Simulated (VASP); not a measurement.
Here is a VASP 6.6.1 calculation.

POSCAR

```
GaSiTe2
1.0
    0.0025015500     -0.1401555500      6.6534248500
    4.0775406100     -4.1638894200      3.4142910600
    3.9878021800      4.0766515400     -3.4112197500
Ga Te Si
2 4 2
Direct
    0.7282330000      0.4777830000      0.4812900000
    0.2650550000      0.5064920000      0.5175780000
    0.6666620000      0.5034440000      0.8324480000
    0.1587190000      0.1787940000      0.5067560000
    0.2937540000      0.5029670000      0.1336780000
    0.8503930000      0.7979890000      0.5122250000
    0.3085020000      0.9652560000      0.0352690000
    0.7495940000      0.9881610000      0.9577480000
```

File INCAR.step1:

```
PREC     = Accurate       # precision mode
ENCUT    = 520            # plane-wave cutoff, eV
ISMEAR   = -1             # smearing method
SIGMA    = 0.1            # smearing width, eV
LREAL    = F              # projectors in reciprocal space
LASPH    = T              # aspherical terms in the spheres
NELM     = 100            # most SCF steps
ISYM     = 0            
NBANDS   = 39             # bands
GGA      = PE             # functional
ALGO     = Normal         # electronic algorithm
EDIFF    = 1E-4           # SCF threshold, eV
LWAVE    = T              # write WAVECAR
LCHARG   = F              # write CHGCAR
```

Contents of INCAR.step2:

```
PREC     = Accurate       # precision mode
ENCUT    = 520            # plane-wave cutoff, eV
EDIFF    = 1E-7           # SCF threshold, eV
ISMEAR   = -1             # smearing method
SIGMA    = 0.1            # smearing width, eV
LREAL    = F              # projectors in reciprocal space
LASPH    = T              # aspherical terms in the spheres
NELM     = 100            # most SCF steps
ALGO     = Normal         # electronic algorithm
ISIF     = 2              # what is computed and relaxed
LWAVE    = F              # write WAVECAR
LCHARG   = T              # write CHGCAR
METAGGA  = R2SCAN         # meta-GGA
LMIXTAU  = T            
LELF     = T              # ELF
LVHAR    = T            
ISYM     = 0            
NBANDS   = 39             # bands
ISTART   = 1
```

The input KPOINTS:

```
Automatic mesh
0
Gamma
  4 3 3
  0 0 0.5
```

Potentials or basis: VASP PAW PBE potentials, release 64 (Ga_d, Te, Si).

The run is started by

```sh
$ cat potpaw_PBE.64/Ga_d/POTCAR potpaw_PBE.64/Te/POTCAR potpaw_PBE.64/Si/POTCAR > POTCAR
$ cp INCAR.step1 INCAR
$ mpirun -np 1 vasp_std > vasp.out
$ cp INCAR.step2 INCAR
$ mpirun -np 1 vasp_std > vasp.out
```

**Question.** Estimate the band gap on the k mesh.

**Answer.** Zero (band 29 reaches 6.72 eV, above the bottom of band 30 at 5.86 eV).

**Question.** Estimate the largest force.

**Answer.** 3.810 eV/Å.

**Question.** Predict the pressure.

**Answer.** 4.5 GPa.

Forces in eV/Å, atoms in the order of the input:
```
Ga   0.394 -0.697  0.113
Ga  -2.228 -0.374 -0.487
Te   2.139  2.031  0.720
Te  -1.931  1.831  1.265
Te  -0.427 -0.526 -0.303
Te   2.169 -2.486 -1.906
Si   0.118  0.271  0.546
Si  -0.234 -0.049  0.052
```

Caveat: the k points lie up to 0.37 Å⁻¹ apart; the PAW data sets were made with another functional, which shifts forces and pressure a little; spin-orbit coupling is left out, which moves the levels of the heavy elements.

Cost: the r2SCAN single point behind this (8 atoms in its input) took 19 min of wall time on one MPI rank of Intel Xeon Platinum 8259CL (Skylake/Cascade Lake). The host was shared with other jobs.
